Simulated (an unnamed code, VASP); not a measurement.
**One calculation of B5W, two programs**

```xyz
6
Lattice="4.3573 0.0000 0.0000 -2.1786 3.7735 0.0000 0.0000 0.0000 3.5304" Properties=species:S:1:pos:R:3 pbc="T T T"
B    -1.0893    1.8868    1.7652
B     0.0000    2.5157    0.0000
B     2.1786    1.2578    0.0000
B     2.1786    0.0000    1.7652
B     1.0893    1.8868    1.7652
W     0.0000    0.0000    0.0000
```

Change from the starting cell: species swapped into the DyNi5 type (P6/mmm, No. 191).

Alike in both runs: task relaxation of cell and atoms; functional PBE; k mesh 6 × 6 × 6; occupations gaussian, width 0.1 eV; no spin polarisation.

|  | VASP | unnamed code |
| --- | --- | --- |
| version | VASP 6.6.1 | unnamed code |
| potentials or method | VASP PAW PBE potentials, release 64 (B, W_sv), cutoff 600 eV | scalar-relativistic, plane waves, PAW |
| valence electrons in the cell | 29 | 29 |

|  | VASP | unnamed code | unnamed code less VASP |
| --- | --- | --- | --- |
| gap on the k mesh at the Fermi level, each at its own relaxed structure (eV) | none | none | - |
| relaxed volume (Å³/atom) | 7.35 | 7.34 | -0.006 |
| relaxed cell length with the largest relative difference (Å) | 2.983 | 2.981 | -0.0020 |

A gap of «none» marks a metal or a gap that the smearing closes.

Neither program's run includes spin-orbit coupling. Noted on VASP's run: the volume moved by over 15 %.

Time and hardware:

|  | VASP | unnamed code |
| --- | --- | --- |
| wall time | not given | 15 s |
| run on | 1 core | 1 thread |
| processor | Intel Xeon 6975P-C (Granite Rapids) | Arm Neoverse V1 |
| launch command | `mpirun -np 1 vasp_std > vasp.out` | `dft run input.yaml --threads 1 --pin off --max-ram 2560MiB --backend cpu --events-out ev --progress --plain --runs-dir out` |

Each time is that of a single run on a host shared with other jobs, which can slow it. The unnamed code's time covers its whole relaxation, of 6 steps. The unnamed code was a development build. These times show the scale of the cost.
